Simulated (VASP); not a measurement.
# Si (Fd-3m) in VASP: single point with PBE

Aim: the single point of Si with PBE.

Everything below comes from runs of VASP 6.6.1. Logs are shortened: lines on timing, memory, paths and dates and some standing lists are left out, and cuts for length are marked.

### Step 1. The cell of the first run

It takes space group Fd-3m (No. 227, cubic). Conventional cell: a = 5.470 Å, b = 5.470 Å, c = 5.470 Å, α = 90.00°, β = 90.00°, γ = 90.00°. Within 3.1 Å of Si (site symmetry -43m) lie 4 Si at 2.37 Å.

### Step 2. Single point, PBE

The input, INCAR:

```
SYSTEM = Si
PREC = Accurate
ENCUT = 520
EDIFF = 1E-6
ISMEAR = 0
SIGMA = 0.02
LREAL = .False.
LASPH = .True.
NELM = 60
ALGO = Normal
ISIF = 2
LWAVE = .False.
LCHARG = .True.
GGA = PE
LELF = .True.
LVHAR = .True.
NBANDS = 11
```

The input, KPOINTS:

```
regular mesh
0
Gamma
  8 8 8
  0 0 0
```

The input, POSCAR:

```
Si
1.0
    0.0000000000      2.7350468776      2.7350468776
    2.7350468776      0.0000000000      2.7350468776
    2.7350468776      2.7350468776      0.0000000000
Si
2
Direct
    0.7500000000      0.7500000000      0.7500000000
    0.5000000000      0.5000000000      0.5000000000
```

Potentials or basis: VASP PAW PBE potentials, release 64 (Si).

On the command line:

```console
> cat potpaw_PBE.64/Si/POTCAR > POTCAR
> mpirun -np 1 vasp_std > vasp.out
```

OUTCAR:

```text
SYSTEM = Si
   PREC = Accurate
   ENCUT = 520
   EDIFF = 1E-6
   ISMEAR = 0
   LREAL = .False.
   LASPH = .True.
   NELM = 60
   ISIF = 2
   GGA = PE

 ion  position               nearest neighbor table
   1  0.750  0.750  0.750-   2 2.37   2 2.37   2 2.37   2 2.37
   2  0.500  0.500  0.500-   1 2.37   1 2.37   1 2.37   1 2.37

  LATTYP: Found a face centered cubic cell.
 ALAT       =     5.4700937552

  Lattice vectors:

 A1 = (   0.0000000000,   2.7350468776,   2.7350468776)
 A2 = (   2.7350468776,   0.0000000000,   2.7350468776)
 A3 = (   2.7350468776,   2.7350468776,   0.0000000000)

Analysis of symmetry for initial positions (statically):
=====================================================================
 Subroutine PRICEL returns:
 Original cell was already a primitive cell.

 Routine SETGRP: Setting up the symmetry group for a
 face centered cubic supercell.

 Subroutine GETGRP returns: Found 48 space group operations
 (whereof 24 operations were pure point group operations)
 out of a pool of 48 trial point group operations.

The static configuration has the point symmetry T_d .
 The point group associated with its full space group is O_h .

Analysis of symmetry for dynamics (positions and initial velocities):
=====================================================================
 Subroutine PRICEL returns:
 Original cell was already a primitive cell.

 Routine SETGRP: Setting up the symmetry group for a
 face centered cubic supercell.

 Subroutine GETGRP returns: Found 48 space group operations
 (whereof 24 operations were pure point group operations)
 out of a pool of 48 trial point group operations.

The dynamic configuration has the point symmetry T_d .
 The point group associated with its full space group is O_h .

 Subroutine INISYM returns: Found 48 space group operations
 (whereof 24 operations are pure point group operations),
 and found     1 'primitive' translations

----------------------------------------------------------------------------------------

                                     Primitive cell

  volume of cell :      40.9189

  direct lattice vectors                    reciprocal lattice vectors
     0.000000000  2.735046878  2.735046878    -0.182812223  0.182812223  0.182812223
     2.735046878  0.000000000  2.735046878     0.182812223 -0.182812223  0.182812223
     2.735046878  2.735046878  0.000000000     0.182812223  0.182812223 -0.182812223

  length of vectors
     3.867940388  3.867940388  3.867940388     0.316640059  0.316640059  0.316640059

  position of ions in fractional coordinates (direct lattice)
     0.750000000  0.750000000  0.750000000
[... 83 lines left out ...]
   NFREE  =      0    steps in history (QN), initial steepest desc. (CG)
   ISIF   =      2    stress and relaxation
   ISYM   =      2    0-nonsym 1-usesym 2-fastsym
   POTIM  = 0.5000    time-step for ionic-motion
   TEBEG  =    0.0;   TEEND  =   0.0 temperature during run
   PSTRESS=    0.0 pullay stress
   NELECT =       8.0000    total number of electrons
   NUPDOWN=      -1.0000    fix difference up-down
   EMIN   =  10.00;   EMAX   =-10.00  energy-range for DOS
   EFERMI =   0.00;   METHOD = LEGACY
   ISMEAR =     0;   SIGMA  =   0.02  broadening in eV -4-tet -1-fermi 0-gaus
   EFERMI_NEDOS =   21; number of points for ismear=-14 and -15
   IALGO  =     38    algorithm
   IMIX   =      4    mixing-type and parameters
     AMIX     =   0.40;   BMIX     =  1.00
     AMIX_MAG =   1.60;   BMIX_MAG =  1.00
  volume/ion in A,a.u.               =      20.46       138.07
  Fermi-wavevector in a.u.,A,eV,Ry     =   0.950160  1.795542 12.283393  0.902804
  Thomas-Fermi vector in A             =   2.078511
   LORBIT       =      0    0 simple, 1 ext, 2 COOP (PROOUT), +10 PAW based schemes
   GGA     = PE    functional components
   LHFCALC =     F    Hartree Fock is set to
   AEXX    =    0.0000 exact exchange contribution
   IVDW    =     0    specifies the selected vdW correction
   LEPSILON=     F    determine dielectric tensor
   LRPA    =     F    only Hartree local field effects (RPA)
 non-spin polarized calculation
 Gauss-broadening in eV      SIGMA  =   0.02
  energy-cutoff  :      520.00
  volume of cell :       40.92
 maximum number of plane-waves:      1124
 NGX is ok and might be reduce to    30
   NGX = 15   NGY = 15   NGZ = 15

 number of electron       8.0000001 magnetization

 Free energy of the ion-electron system (eV)
  ---------------------------------------------------
  ext. energy  EPLUGINS =         0.00000000
  ---------------------------------------------------
  free energy    TOTEN  =       -10.84608134 eV

  energy without entropy =      -10.84608134  energy(sigma->0) =      -10.84608134

 E-fermi :   5.7099     XC(G=0):  -9.3237

 val. band max:        5.6099049225   @ k =   0.0000   0.0000   0.0000
 cond. band min:       6.2610804853   @ k =   0.3750   0.3750   0.0000
 fundamental gap:      0.6511755628
 Fermi energy:         5.7099136861

 k-point     1 :       0.0000    0.0000    0.0000
  band No.  band energies     occupation
      1      -6.1999      2.00000
      2       5.6099      2.00000
      3       5.6099      2.00000
      4       5.6099      2.00000
      5       8.1661      0.00000
      6       8.1661      0.00000
      7       8.1661      0.00000
      8       8.7353      0.00000
      9      13.3181      0.00000
     10      13.3181      0.00000
     11      13.4841      0.00000
[... 309 lines left out ...]
 k-point    24 :      -0.3750    0.2500    0.1250
  band No.  band energies     occupation
      1      -3.3935      2.00000
      2      -1.0949      2.00000
      3       2.2244      2.00000
      4       3.5008      2.00000
      5       8.6320      0.00000
      6       8.7564      0.00000
      7      11.4545      0.00000
      8      12.6743      0.00000
      9      12.9140      0.00000
     10      16.1152      0.00000
     11      17.1583      0.00000

 [... further k-points ...]
[... 5 lines left out ...]
  --------------------------------------------------------------------------------------
  -------------------------------------------------------------------------------------
  Total       -0.0163181     -0.0163181     -0.0163181      0.0000000      0.0000000      0.0000000
  in kB       -0.6389322     -0.6389322     -0.6389322      0.0000000      0.0000000      0.0000000
  external PRESSURE =      -0.6389322 kB  Pullay stress =       0.0000000 kB

 VOLUME and BASIS-vectors are now :
 -----------------------------------------------------------------------------
  energy-cutoff  :      520.00
  volume of cell :       40.92
      direct lattice vectors                 reciprocal lattice vectors
     0.000000000  2.735046878  2.735046878    -0.182812223  0.182812223  0.182812223
     2.735046878  0.000000000  2.735046878     0.182812223 -0.182812223  0.182812223
     2.735046878  2.735046878  0.000000000     0.182812223  0.182812223 -0.182812223

 POSITION                                       TOTAL-FORCE (eV/Angst)
 -----------------------------------------------------------------------------------
      4.10257      4.10257      4.10257        -0.000000     -0.000000     -0.000000
      2.73505      2.73505      2.73505         0.000000      0.000000      0.000000
 -----------------------------------------------------------------------------------
    total drift:                                0.000000     -0.000000     -0.000000

  FREE ENERGIE OF THE ION-ELECTRON SYSTEM (eV)
  ---------------------------------------------------
  free  energy   TOTEN  =       -10.8460813373 eV

  energy  without entropy=      -10.8460813373  energy(sigma->0) =      -10.84608134
```

Run time: 18 s. Hardware: 1 thread of Intel Xeon 8259CL, shared host; peak memory 0.16 GiB.

Results:

- Free energy: -10.8461 eV
- Pressure: -0.1 GPa
- Band gap on the k mesh: 0.65 eV, indirect (least direct gap 2.56 eV)
